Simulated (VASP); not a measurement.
# Na5CoSeO2 (P4/mmm) in VASP: single point with PBE

Aim: the single point of Na5CoSeO2 with PBE.

All numbers are computed with VASP 6.6.1; they aren't measurements. Logs are shortened: lines on timing, memory, paths and dates and some standing lists are left out, and cuts for length are marked.

### 1 The cell of the first run

It takes space group P4/mmm (No. 123, tetragonal). The conventional cell has a = 4.606 Å, b = 4.606 Å, c = 8.071 Å, α = 90.00°, β = 90.00°, γ = 90.00°. Na (site symmetry 4/mmm) has 2 O at 2.27 Å within 3.0 Å. Na (site symmetry 2mm) has 2 O at 2.32 Å and 2 Na at 3.03 Å and 2 Se at 3.03 Å and 2 Co at 3.09 Å within 3.1 Å. Se (site symmetry 4/mmm) has 12 Na at 3.03 to 3.26 Å and 8 O at 3.97 Å within 4.0 Å. Within 2.3 Å of Co (site symmetry 4/mmm) lie 2 O at 1.77 Å. Within 2.3 Å of O (site symmetry 4mm) lie 1 Co at 1.77 Å and 1 Na at 2.27 Å.

### 2 Single point, PBE

INCAR reads:

```
PREC = Accurate
ENCUT = 600
EDIFF = 1E-6
ISMEAR = -1
SIGMA = 0.048
LREAL = False
LASPH = True
NELM = 120
ALGO = Normal
ISIF = 2
LWAVE = False
LCHARG = True
GGA = PE
LELF = True
LVHAR = True
NBANDS = 41
GGA_COMPAT = False
```

KPOINTS reads:

```
Automatic mesh
0
Gamma
  4 4 3
```

POSCAR reads:

```
Na5CoSeO2
1.0
    4.6064210000      0.0000000000      0.0000000000
    0.0000000000      4.6064210000      0.0000000000
    0.0000000000      0.0000000000      8.0707790000
Na Se Co O
5 1 1 2
Direct
    0.0000000000      0.0000000000      0.5000000000
    0.0000000000      0.5000000000      0.2558000000
    0.5000000000      0.0000000000      0.2558000000
    0.0000000000      0.5000000000      0.7442000000
    0.5000000000      0.0000000000      0.7442000000
    0.5000000000      0.5000000000      0.5000000000
    0.0000000000      0.0000000000      0.0000000000
    0.0000000000      0.0000000000      0.2187000000
    0.0000000000      0.0000000000      0.7813000000
```

Potentials or basis: VASP PAW PBE potentials, release 64 (Na_pv, Se, Co, O).

Command:

```console
$ cat potpaw_PBE.64/Na_pv/POTCAR potpaw_PBE.64/Se/POTCAR potpaw_PBE.64/Co/POTCAR potpaw_PBE.64/O/POTCAR > POTCAR
$ mpirun -np 1 vasp_std > vasp.out
```

OUTCAR:

```text
PREC = Accurate
   ENCUT = 600
   EDIFF = 1E-6
   ISMEAR = -1
   LREAL = False
   LASPH = True
   NELM = 120
   ISIF = 2
   GGA = PE

 ion  position               nearest neighbor table
   1  0.000  0.000  0.500-   8 2.27   9 2.27
   2  0.000  0.500  0.256-   8 2.32   8 2.32
   3  0.500  0.000  0.256-   8 2.32   8 2.32
   4  0.000  0.500  0.744-   9 2.32   9 2.32
   5  0.500  0.000  0.744-   9 2.32   9 2.32
   6  0.500  0.500  0.500-
   7  0.000  0.000  0.000-   8 1.77   9 1.77
   8  0.000  0.000  0.219-   7 1.77   1 2.27   3 2.32   2 2.32   2 2.32   3 2.32
   9  0.000  0.000  0.781-   7 1.77   1 2.27   5 2.32   4 2.32   4 2.32   5 2.32

  LATTYP: Found a simple tetragonal cell.
 ALAT       =     4.6064210000
 C/A-ratio  =     1.7520715106

  Lattice vectors:

 A1 = (   4.6064210000,   0.0000000000,   0.0000000000)
 A2 = (   0.0000000000,   4.6064210000,   0.0000000000)
 A3 = (   0.0000000000,   0.0000000000,   8.0707790000)

Analysis of symmetry for initial positions (statically):
=====================================================================
 Subroutine PRICEL returns:
 Original cell was already a primitive cell.

 Routine SETGRP: Setting up the symmetry group for a
 simple tetragonal supercell.

 Subroutine GETGRP returns: Found 16 space group operations
 (whereof 16 operations were pure point group operations)
 out of a pool of 16 trial point group operations.

The static configuration has the point symmetry D_4h.

Analysis of symmetry for dynamics (positions and initial velocities):
=====================================================================
 Subroutine PRICEL returns:
 Original cell was already a primitive cell.

 Routine SETGRP: Setting up the symmetry group for a
 simple tetragonal supercell.

 Subroutine GETGRP returns: Found 16 space group operations
 (whereof 16 operations were pure point group operations)
 out of a pool of 16 trial point group operations.

The dynamic configuration has the point symmetry D_4h.

 Subroutine INISYM returns: Found 16 space group operations
 (whereof 16 operations are pure point group operations),
 and found     1 'primitive' translations

----------------------------------------------------------------------------------------

                                     Primitive cell

  volume of cell :     171.2548

  direct lattice vectors                    reciprocal lattice vectors
     4.606421000  0.000000000  0.000000000     0.217088277  0.000000000  0.000000000
     0.000000000  4.606421000  0.000000000     0.000000000  0.217088277  0.000000000
     0.000000000  0.000000000  8.070779000     0.000000000  0.000000000  0.123903777

  length of vectors
     4.606421000  4.606421000  8.070779000     0.217088277  0.217088277  0.123903777

  position of ions in fractional coordinates (direct lattice)
     0.000000000  0.000000000  0.500000000
     0.000000000  0.500000000  0.255800000
     0.500000000  0.000000000  0.255800000
     0.000000000  0.500000000  0.744200000
     0.500000000  0.000000000  0.744200000
     0.500000000  0.500000000  0.500000000
     0.000000000  0.000000000  0.000000000
     0.000000000  0.000000000  0.218700000
     0.000000000  0.000000000  0.781300000

  ion indices of the primitive-cell ions
   primitive index   ion index
                 1           1
                 2           2
                 3           3
                 4           4
                 5           5
                 6           6
                 7           7
                 8           8
                 9           9

----------------------------------------------------------------------------------------

 KPOINTS: Automatic mesh

Automatic generation of k-mesh.
 Grid dimensions read from file:
 generate k-points for:    4    4    3

 Generating k-lattice:

  Cartesian coordinates                     Fractional coordinates (reciprocal lattice)
     0.054272069  0.000000000  0.000000000     0.250000000  0.000000000  0.000000000
     0.000000000  0.054272069  0.000000000     0.000000000  0.250000000  0.000000000
     0.000000000  0.000000000  0.041301259     0.000000000  0.000000000  0.333333333

  Length of vectors
     0.054272069  0.054272069  0.041301259

  Shift w.r.t. Gamma in fractional coordinates (k-lattice)
     0.000000000  0.000000000  0.000000000

 Subroutine IBZKPT returns following result:
 ===========================================

 Found     12 irreducible k-points:

 Following reciprocal coordinates:
            Coordinates               Weight
  0.000000  0.000000  0.000000      1.000000
  0.250000  0.000000  0.000000      4.000000
  0.500000  0.000000  0.000000      2.000000
  0.250000  0.250000  0.000000      4.000000
  0.500000  0.250000  0.000000      4.000000
  0.500000  0.500000  0.000000      1.000000
  0.000000  0.000000  0.333333      2.000000
  0.250000  0.000000  0.333333      8.000000
  0.500000  0.000000  0.333333      4.000000
  0.250000  0.250000  0.333333      8.000000
  0.500000  0.250000  0.333333      8.000000
  0.500000  0.500000  0.333333      2.000000
   k-points           NKPTS =     12   k-points in BZ     NKDIM =     12   number of bands    NBANDS=     41
   number of dos      NEDOS =    301   number of ions     NIONS =      9
   total plane-waves  NPLWV = 102400
   dimension x,y,z NGX =    40 NGY =   40 NGZ =   64
   dimension x,y,z NGXF=    80 NGYF=   80 NGZF=  128
   ions per type =               5   1   1   2
   NGX,Y,Z   is equivalent  to a cutoff of  14.44, 14.44, 13.18 a.u.
   NGXF,Y,Z  is equivalent  to a cutoff of  28.87, 28.87, 26.37 a.u.
 SYSTEM =  unknown system
   PREC   = accura    normal or accurate (medium, high low for compatibility)
   ISTART =      0    job   : 0-new  1-cont  2-samecut
   ICHARG =      2    charge: 1-file 2-atom 10-const
   ISPIN  =      1    spin polarized calculation?
   LNONCOLLINEAR =      F non collinear calculations
   LSORBIT =      F    spin-orbit coupling
   LASPH  =      T    aspherical Exc in radial PAW
   ENCUT  =  600.0 eV  44.10 Ry    6.64 a.u.   9.20  9.20 16.12*2*pi/ulx,y,z
   NELM   =    120;   NELMIN=  2; NELMDL= -5     # of ELM steps
   EDIFF  = 0.1E-05   stopping-criterion for ELM
   LREAL  =      F    real-space projection
   EDIFFG = 0.1E-04   stopping-criterion for IOM
   NSW    =      0    number of steps for IOM
   IBRION =     -1    ionic relax: 0-MD 1-quasi-New 2-CG
   NFREE  =      0    steps in history (QN), initial steepest desc. (CG)
   ISIF   =      2    stress and relaxation
   ISYM   =      2    0-nonsym 1-usesym 2-fastsym
   POTIM  = 0.5000    time-step for ionic-motion
   TEBEG  =    0.0;   TEEND  =   0.0 temperature during run
   PSTRESS=    0.0 pullay stress
   NELECT =      62.0000    total number of electrons
   NUPDOWN=      -1.0000    fix difference up-down
   EMIN   =  10.00;   EMAX   =-10.00  energy-range for DOS
   EFERMI =   0.00;   METHOD = LEGACY
   ISMEAR =    -1;   SIGMA  =   0.05  broadening in eV -4-tet -1-fermi 0-gaus
   EFERMI_NEDOS =   21; number of points for ismear=-14 and -15
   IALGO  =     38    algorithm
   IMIX   =      4    mixing-type and parameters
     AMIX     =   0.40;   BMIX     =  1.00
     AMIX_MAG =   1.60;   BMIX_MAG =  1.00
  volume/ion in A,a.u.               =      19.03       128.41
  Fermi-wavevector in a.u.,A,eV,Ry     =   1.166786  2.204906 18.522825  1.361389
  Thomas-Fermi vector in A             =   2.303295
   LORBIT       =      0    0 simple, 1 ext, 2 COOP (PROOUT), +10 PAW based schemes
   GGA     = PE    functional components
   LHFCALC =     F    Hartree Fock is set to
   AEXX    =    0.0000 exact exchange contribution
   IVDW    =     0    specifies the selected vdW correction
   LEPSILON=     F    determine dielectric tensor
   LRPA    =     F    only Hartree local field effects (RPA)
 non-spin polarized calculation
  energy-cutoff  :      600.00
  volume of cell :      171.25
 maximum number of plane-waves:      5750
 NGX is ok and might be reduce to    40
   NGX = 19   NGY = 19   NGZ = 33

 number of electron      62.0000004 magnetization

 Free energy of the ion-electron system (eV)
  ---------------------------------------------------
  ext. energy  EPLUGINS =         0.00000000
  ---------------------------------------------------
  free energy    TOTEN  =       -35.88596216 eV

  energy without entropy =      -35.75285057  energy(sigma->0) =      -35.81940637

 E-fermi :   2.2476     XC(G=0):  -8.3563

 val. band max:        2.2474634279   @ k =   0.5000   0.2500   0.3333
 cond. band min:       2.2488216085   @ k =   0.5000   0.5000   0.3333
 fundamental gap:      0.0013581806
 Fermi energy:         2.2476496543

 k-point     1 :       0.0000    0.0000    0.0000
  band No.  band energies     occupation
      1     -22.1574      2.00000
      2     -22.1574      2.00000
      3     -22.0711      2.00000
      4     -21.7766      2.00000
      5     -21.7766      2.00000
      6     -21.7758      2.00000
[... 33 lines left out ...]
     40       8.8648      0.00000
     41       8.8650      0.00000

 k-point     2 :       0.2500    0.0000    0.0000
  band No.  band energies     occupation
      1     -22.1596      2.00000
      2     -22.1569      2.00000
      3     -22.0776      2.00000
      4     -21.7736      2.00000
      5     -21.7728      2.00000
      6     -21.7710      2.00000
[... 33 lines left out ...]
     40       7.9907      0.00000
     41       8.6385      0.00000

 k-point     3 :       0.5000    0.0000    0.0000
  band No.  band energies     occupation
      1     -22.1616      2.00000
      2     -22.1564      2.00000
      3     -22.0843      2.00000
      4     -21.7687      2.00000
      5     -21.7673      2.00000
      6     -21.7657      2.00000
[... 347 lines left out ...]
      2     -22.1585      2.00000
      3     -22.0943      2.00000
      4     -21.7977      2.00000
      5     -21.7957      2.00000
      6     -21.7545      2.00000
[... 33 lines left out ...]
     40       7.9851      0.00000
     41       8.4391      0.00000

 k-point    12 :       0.5000    0.5000    0.3333
  band No.  band energies     occupation
      1     -22.1603      2.00000
      2     -22.1603      2.00000
      3     -22.1043      2.00000
      4     -21.8108      2.00000
      5     -21.8082      2.00000
      6     -21.7814      2.00000
[... 33 lines left out ...]
     40       7.9184      0.00000
     41       9.2407      0.00000

------------------------ aborting loop because EDIFF is reached ----------------------------------------

  FORCE on cell =-STRESS in cart. coord.  units (eV):
  Direction    XX          YY          ZZ          XY          YZ          ZX
  --------------------------------------------------------------------------------------
  -------------------------------------------------------------------------------------
  Total        1.7715288      1.7715288     -0.3416365      0.0000000     -0.0000000     -0.0000000
  in kB       16.5735706     16.5735706     -3.1961864      0.0000000     -0.0000000     -0.0000000
  external PRESSURE =       9.9836516 kB  Pullay stress =       0.0000000 kB

 VOLUME and BASIS-vectors are now :
 -----------------------------------------------------------------------------
  energy-cutoff  :      600.00
  volume of cell :      171.25
      direct lattice vectors                 reciprocal lattice vectors
     4.606421000  0.000000000  0.000000000     0.217088277  0.000000000  0.000000000
     0.000000000  4.606421000  0.000000000     0.000000000  0.217088277  0.000000000
     0.000000000  0.000000000  8.070779000     0.000000000  0.000000000  0.123903777

 POSITION                                       TOTAL-FORCE (eV/Angst)
 -----------------------------------------------------------------------------------
      0.00000      0.00000      4.03539        -0.000000     -0.000000      0.000000
      0.00000      2.30321      2.06451        -0.000000      0.000000     -0.347775
      2.30321      0.00000      2.06451        -0.000000     -0.000000     -0.347775
      0.00000      2.30321      6.00627        -0.000000      0.000000      0.347775
      2.30321      0.00000      6.00627         0.000000     -0.000000      0.347775
      2.30321      2.30321      4.03539        -0.000000     -0.000000      0.000000
      0.00000      0.00000      0.00000        -0.000000     -0.000000      0.000000
      0.00000      0.00000      1.76508         0.000000      0.000000     -0.355413
      0.00000      0.00000      6.30570        -0.000000     -0.000000      0.355413
 -----------------------------------------------------------------------------------
    total drift:                               -0.000000      0.000000     -0.000000

  FREE ENERGIE OF THE ION-ELECTRON SYSTEM (eV)
  ---------------------------------------------------
  free  energy   TOTEN  =       -35.8859621630 eV

  energy  without entropy=      -35.7528505696  energy(sigma->0) =      -35.81940637
```

Wall time 2 min (1 thread of AMD EPYC 7R13 (Zen 3), shared host); peak memory 0.34 GiB.

What came out:

```
Free energy            : -35.8860 eV
Pressure               : 1.0 GPa
Largest force          : 0.355 eV/Å
Band gap on the k mesh : zero (band 31 reaches 2.30 eV, above the bottom of band 32 at 2.17 eV)
```

Forces in eV/Å, atoms in the order of the input:
```
Na   0.000  0.000  0.000
Na   0.000  0.000 -0.348
Na   0.000  0.000 -0.348
Na   0.000  0.000  0.348
Na   0.000  0.000  0.348
Se   0.000  0.000  0.000
Co   0.000  0.000  0.000
O    0.000  0.000 -0.355
O    0.000  0.000  0.355
```

Levels at points of the mesh, in eV from the Fermi level:
| k point | band 29 | band 30 | band 31 | band 32 | band 33 | band 34 |
| --- | --- | --- | --- | --- | --- | --- |
| (0.00, 0.00, 0.00) | -0.42 | -0.18 | 0.01 | 0.01 | 0.98 | 2.87 |
| (0.50, 0.00, 0.00) | -0.25 | -0.21 | 0.02 | 0.02 | 1.19 | 3.10 |
| (0.50, 0.50, 0.00) | -0.46 | -0.15 | -0.07 | -0.07 | 2.54 | 2.72 |

Caveat: the run has no spin polarisation.
